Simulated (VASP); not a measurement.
**NiMoIrPdW: single point with LDA**

The system is NiMoIrPdW.

```
Ni Mo Pd Ir W
1.0
     2.71579    0.00000    0.00000
    -1.35789    2.35194    0.00000
     0.00000    0.00000   10.81154
Ni Mo Pd Ir W
1 1 1 1 1
Direct
  0.33333 0.66667 0.59799
  0.00000 0.00000 0.41240
  0.66667 0.33333 0.79326
  0.66667 0.33333 0.20038
  0.33333 0.66667 0.99598
```

| Quantity | Value |
| --- | --- |
| Program | VASP 6.6.1 |
| Task | single point |
| Functional | LDA |
| Potentials or basis | VASP PAW LDA potentials, release 64 (Ni, Mo_sv, Pd, Ir, W_sv) |
| Cutoff | 520 eV |
| k mesh | 8 × 8 × 2 |
| Occupations | fermi-dirac, width 0.05 eV |
| Spin | collinear spin, ferromagnetic start |
| Starting moments | [1.0, 1.0, 0.0, 0.6, 0.0] μB |

- Pressure: 1.4 GPa
- Largest force: 0.061 eV/Å
- Net moment: 0.00 μB per cell
- Valence electrons inside the program's atomic spheres: Ni 9.29; Mo 12.60; Pd 9.71; Ir 8.55; W 12.22

Forces on the atoms (eV/Å):
```
Ni   0.000  0.000  0.033
Mo   0.000  0.000  0.023
Pd   0.000  0.000 -0.061
Ir   0.000  0.000  0.050
W    0.000  0.000 -0.045
```

Stress tensor (GPa, compression positive):
```
1.44 0.00 0.00
0.00 1.44 0.00
0.00 0.00 1.25
```

Levels at points of the mesh, in eV from the Fermi level:
Spin up:
| k point | band 25 | band 26 | band 27 | band 28 | band 29 | band 30 | band 31 | band 32 |
| --- | --- | --- | --- | --- | --- | --- | --- | --- |
| (0.00, 0.00, 0.00) | -1.63 | -1.63 | -1.13 | -1.13 | -0.91 | -0.38 | -0.38 | -0.14 |
| (0.50, 0.00, 0.00) | -0.44 | -0.41 | -0.21 | 0.73 | 1.11 | 1.36 | 1.71 | 2.52 |
| (0.00, 0.00, 0.50) | -1.60 | -1.53 | -1.53 | -1.40 | -1.40 | -0.24 | -0.24 | 0.33 |
| (0.50, 0.00, 0.50) | -0.54 | -0.43 | -0.33 | 0.67 | 1.11 | 1.58 | 2.40 | 2.54 |
Spin down:
```csv
k point,band 25,band 26,band 27,band 28,band 29,band 30,band 31,band 32
"(0.00, 0.00, 0.00)",-1.63,-1.63,-1.13,-1.13,-0.91,-0.37,-0.37,-0.14
"(0.50, 0.00, 0.00)",-0.44,-0.41,-0.21,0.73,1.11,1.36,1.71,2.52
"(0.00, 0.00, 0.50)",-1.60,-1.53,-1.53,-1.40,-1.40,-0.24,-0.24,0.33
"(0.50, 0.00, 0.50)",-0.54,-0.43,-0.33,0.67,1.11,1.58,2.40,2.54
```

Wall time 110 s on 1 thread of AMD EPYC 7R13 Processor (Zen 3), on a shared host, peak memory 0.21 GiB.

Caveat: the moments typed at the start vanished in this run; spin-orbit coupling is left out, which moves the levels of the heavy elements.
